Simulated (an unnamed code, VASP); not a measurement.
**C: VASP beside the unnamed code**

```xyz
8
Lattice="2.4896 0.0000 0.0000 -1.2448 2.1561 0.0000 0.0000 0.0000 8.2143" Properties=species:S:1:pos:R:3 pbc="T T T"
C    -0.0285    0.0000    0.7634
C     0.0285    0.0000    4.8705
C     0.0285    0.0000    3.3437
C    -0.0285    0.0000    7.4509
C    -0.0236    1.4374    1.2777
C     1.2684    0.7187    5.3848
C     0.0236    1.4374    2.8295
C     1.2212    0.7187    6.9366
```

Change from the starting cell: mode 4 frozen in at -0.029 Å and mode 5 at +0.000 Å (largest displacements).

Alike in both runs: task single point; functional LDA; k mesh 12 × 12 × 4; occupations gaussian, width 0.05 eV; no spin polarisation.

|  | VASP | unnamed code |
| --- | --- | --- |
| version | VASP 6.6.1 | unnamed code |
| potentials or method | VASP PAW LDA potentials, release 64 (C), cutoff 520 eV | scalar-relativistic, plane waves, PAW |
| valence electrons in the cell | 32 | 32 |

The unnamed code gave:

| Property | Result |
| --- | --- |
| gap on the k mesh at the Fermi level (eV) | 4.60 |
| least direct gap on the mesh (eV) | 5.33 |
| pressure (GPa) | 0.0 |
| traceless stress, the component that is largest in VASP (GPa) | 0.06 |
| rms of the force components (eV/Å) | 0.104 |

Question: Which values does VASP return?

Answer: gap on the k mesh at the Fermi level (eV): 4.59; least direct gap on the mesh (eV): 5.32; pressure (GPa): 1.7; traceless stress, the component that is largest in VASP (GPa): 0.07; rms of the force components (eV/Å): 0.103.

LDA's correlation is that of Perdew and Zunger in VASP and of Perdew and Wang (1992) in the unnamed code. Atom by atom the forces differ by 0.003 eV/Å (rms over components).

Run times:

- unnamed code: 18 s of wall time on 2 threads of an Arm Neoverse N1, started by `dft run input.yaml --threads 2 --pin off --max-ram 4096MiB --backend cpu --events-out ev --progress --plain --runs-dir out`.

Each run was timed once on a shared host, so it is rough. A time includes anything else that the run computed. The unnamed code was a development build. These times show the scale of the cost.
